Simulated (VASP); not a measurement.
# MgO (Fm-3m) in VASP: vibrations by perturbation theory with LDA

Aim: the vibrations by perturbation theory of MgO with LDA.

Everything below comes from runs of VASP 6.6.1. Logs are shortened: lines on timing, memory, paths and dates and some standing lists are left out, and cuts for length are marked.

### 1 The cell of the first run

Symmetry: Fm-3m, No. 225, cubic system. Conventional cell: a = 4.249 Å, b = 4.249 Å, c = 4.249 Å, α = 90.00°, β = 90.00°, γ = 90.00°. Mg (site symmetry m-3m) has 6 O at 2.12 Å within 2.8 Å. Within 2.8 Å of O (site symmetry m-3m) lie 6 Mg at 2.12 Å.

### 2 Vibrations by perturbation theory, LDA

INCAR reads:

```
PREC     = Accurate       # precision mode
ENCUT    = 600            # plane-wave cutoff, eV
EDIFF    = 1E-8           # SCF threshold, eV
ISMEAR   = 0              # smearing method
SIGMA    = 0.01           # smearing width, eV
LREAL    = F              # projectors in reciprocal space
LASPH    = T              # aspherical terms in the spheres
NELM     = 120            # most SCF steps
ALGO     = Normal         # electronic algorithm
ISIF     = 2              # what is computed and relaxed
LWAVE    = F              # write WAVECAR
LCHARG   = T              # write CHGCAR
NBANDS   = 11             # bands
IBRION   = 8              # ionic algorithm
NSW      = 1              # ionic steps
LEPSILON = T              # dielectric tensor by DFPT
GGA_COMPAT= F
```

KPOINTS reads:

```
regular mesh
0
Gamma
  10 10 10
```

POSCAR reads:

```
MgO
1.0
    0.0000000000      2.1245000000      2.1245000000
    2.1245000000      0.0000000000      2.1245000000
    2.1245000000      2.1245000000      0.0000000000
Mg O
1 1
Direct
    0.0000000000      0.0000000000      0.0000000000
    0.5000000000      0.5000000000      0.5000000000
```

Potentials or basis: VASP PAW LDA potentials, release 64 (Mg, O).

Command:

```
$ cat potpaw_LDA.64/Mg/POTCAR potpaw_LDA.64/O/POTCAR > POTCAR
$ mpirun -np 1 vasp_std > vasp.out
```

OUTCAR:

```text
PREC = Accurate
   ENCUT = 600
   EDIFF = 1E-8
   ISMEAR = 0
   LREAL = F
   LASPH = T
   NELM = 120
   ISIF = 2
   IBRION = 8
   NSW = 1
   LEPSILON = T

 ion  position               nearest neighbor table
   1  0.000  0.000  0.000-   2 2.12   2 2.12   2 2.12   2 2.12   2 2.12   2 2.12
   2  0.500  0.500  0.500-   1 2.12   1 2.12   1 2.12   1 2.12   1 2.12   1 2.12

  LATTYP: Found a face centered cubic cell.
 ALAT       =     4.2490000000

  Lattice vectors:

 A1 = (   0.0000000000,   2.1245000000,   2.1245000000)
 A2 = (   2.1245000000,   0.0000000000,   2.1245000000)
 A3 = (   2.1245000000,   2.1245000000,   0.0000000000)

Analysis of symmetry for initial positions (statically):
=====================================================================
 Subroutine PRICEL returns:
 Original cell was already a primitive cell.

 Routine SETGRP: Setting up the symmetry group for a
 face centered cubic supercell.

 Subroutine GETGRP returns: Found 48 space group operations
 (whereof 48 operations were pure point group operations)
 out of a pool of 48 trial point group operations.

The static configuration has the point symmetry O_h .

Analysis of symmetry for dynamics (positions and initial velocities):
=====================================================================
 Subroutine PRICEL returns:
 Original cell was already a primitive cell.

 Routine SETGRP: Setting up the symmetry group for a
 face centered cubic supercell.

 Subroutine GETGRP returns: Found 48 space group operations
 (whereof 48 operations were pure point group operations)
 out of a pool of 48 trial point group operations.

The dynamic configuration has the point symmetry O_h .

 Subroutine INISYM returns: Found 48 space group operations
 (whereof 48 operations are pure point group operations),
[... 568 lines left out ...]
    -0.00477  0.00000 -0.00000
    -0.00000  0.00715 -0.00000
     0.00000 -0.00000  0.00715

 MACROSCOPIC STATIC DIELECTRIC TENSOR (including local field effects in DFT)
 ------------------------------------------------------
           3.183473     0.000000     0.000000
           0.000000     3.183473     0.000000
           0.000000    -0.000000     3.183473
 ------------------------------------------------------

 PIEZOELECTRIC TENSOR (including local field effects)  for field in x, y, z        (e  Angst)
          XX          YY          ZZ          XY          YZ          ZX
  --------------------------------------------------------------------------------
  x     0.00000     0.00000     0.00000     0.00000     0.00000     0.00000
  y     0.00000     0.00000     0.00000     0.00000     0.00000     0.00000
  z     0.00000     0.00000     0.00000     0.00000     0.00000     0.00000

 PIEZOELECTRIC TENSOR (including local field effects)  for field in x, y, z        (C/m^2)
          XX          YY          ZZ          XY          YZ          ZX
  --------------------------------------------------------------------------------
  x     0.00000     0.00000     0.00000     0.00000     0.00000     0.00000
  y     0.00000     0.00000     0.00000     0.00000     0.00000     0.00000
  z     0.00000     0.00000     0.00000     0.00000     0.00000     0.00000

 BORN EFFECTIVE CHARGES (including local field effects) (in |e|, cummulative output)
 ---------------------------------------------------------------------------------
 ion    1
    1     1.97956     0.00000    -0.00000
    2     0.00000     1.97956    -0.00000
    3    -0.00000    -0.00000     1.97956
 ion    2
    1    -1.97956    -0.00000     0.00000
    2    -0.00000    -1.97956     0.00000
    3     0.00000     0.00000    -1.97956

 INTERNAL STRAIN TENSOR FOR ION    2 for displacements in x,y,z  (eV/Angst):
          X           Y           Z          XY          YZ          ZX
  --------------------------------------------------------------------------------
  x     0.00000     0.00000     0.00000     0.00000     0.00000     0.00000
  y     0.00000     0.00000     0.00000     0.00000     0.00000     0.00000
  z     0.00000     0.00000     0.00000     0.00000     0.00000     0.00000

 SECOND DERIVATIVES (NOT SYMMETRIZED)
 ------------------------------------
               1X          1Y          1Z          2X          2Y          2Z
  1X    -4.409898    0.000000    0.000000    4.409898    0.000000    0.000000
  1Y     0.000000   -4.409898    0.000000    0.000000    4.409898    0.000000
  1Z     0.000000    0.000000   -4.409898    0.000000    0.000000    4.409898
  2X     4.435695    0.000000    0.000000   -4.435695    0.000000    0.000000
  2Y     0.000000    4.435695    0.000000    0.000000   -4.435695    0.000000
  2Z     0.000000    0.000000    4.435695    0.000000    0.000000   -4.435695

 Eigenvectors and eigenvalues of the dynamical matrix
 ----------------------------------------------------

   1 f  =   10.587703 THz    66.524503 2PiTHz  353.167774 cm-1    43.787204 meV
             X         Y         Z           dx          dy          dz
      0.000000  0.000000  0.000000     0.000000    0.628950    0.000000
      2.124500  2.124500  2.124500     0.000000   -0.777446    0.000000
[... 21 lines left out ...]
   6 f/i=    0.015098 THz     0.094866 2PiTHz    0.503628 cm-1     0.062442 meV
             X         Y         Z           dx          dy          dz
      0.000000  0.000000  0.000000     0.000000    0.000000    0.777446
      2.124500  2.124500  2.124500     0.000000    0.000000    0.628950

--------------------------------------------------------------------------------------------------------

 MACROSCOPIC STATIC DIELECTRIC TENSOR IONIC CONTRIBUTION
 ------------------------------------------------------
           8.359974     0.000000    -0.000000
           0.000000     8.359974    -0.000000
          -0.000000    -0.000000     8.359974
 ------------------------------------------------------

 ELASTIC MODULI CONTR FROM IONIC RELAXATION (kBar)
 Direction    XX          YY          ZZ          XY          YZ          ZX
 --------------------------------------------------------------------------------
 XX           0.0000      0.0000      0.0000      0.0000      0.0000      0.0000
 YY           0.0000      0.0000      0.0000      0.0000      0.0000      0.0000
 ZZ           0.0000      0.0000      0.0000      0.0000      0.0000      0.0000
 XY           0.0000      0.0000      0.0000      0.0000      0.0000      0.0000
 YZ           0.0000      0.0000      0.0000      0.0000      0.0000      0.0000
 ZX           0.0000      0.0000      0.0000      0.0000      0.0000      0.0000
 --------------------------------------------------------------------------------

 PIEZOELECTRIC TENSOR IONIC CONTR  for field in x, y, z        (C/m^2)
          XX          YY          ZZ          XY          YZ          ZX
  --------------------------------------------------------------------------------
  x     0.00000     0.00000     0.00000     0.00000     0.00000     0.00000
  y     0.00000     0.00000     0.00000     0.00000     0.00000     0.00000
  z     0.00000     0.00000     0.00000     0.00000     0.00000     0.00000
```

Run time: 2.4 min. Hardware: 1 thread of Intel Xeon (Emerald Rapids), shared host; peak memory 0.2 GiB.

Results:

```yaml
Electronic_dielectric_tensor_diagonal: 3.18
Born_charges_mean_of_the_diagonal: Mg +1.98; O -1.98 e
Highest_phonon_frequency_at_Γ_LO-TO_splitting_left_out: 353 cm⁻¹
```

Phonon frequencies in cm⁻¹ (negative: imaginary):
```tsv
q point	frequencies
(0.000, 0.000, 0.000)	-1 -1 -1 353 353 353
```

Electronic dielectric tensor:
```
3.18 0.00 0.00
0.00 3.18 0.00
0.00 0.00 3.18
```

Born effective charge tensors (e):
atom 1, Mg
```
1.98 0.00 0.00
0.00 1.98 0.00
0.00 0.00 1.98
```
atom 2, O
```
-1.98  0.00  0.00
 0.00 -1.98  0.00
 0.00  0.00 -1.98
```

Caveat: the cell stands under pressure or tension, which shifts response properties.
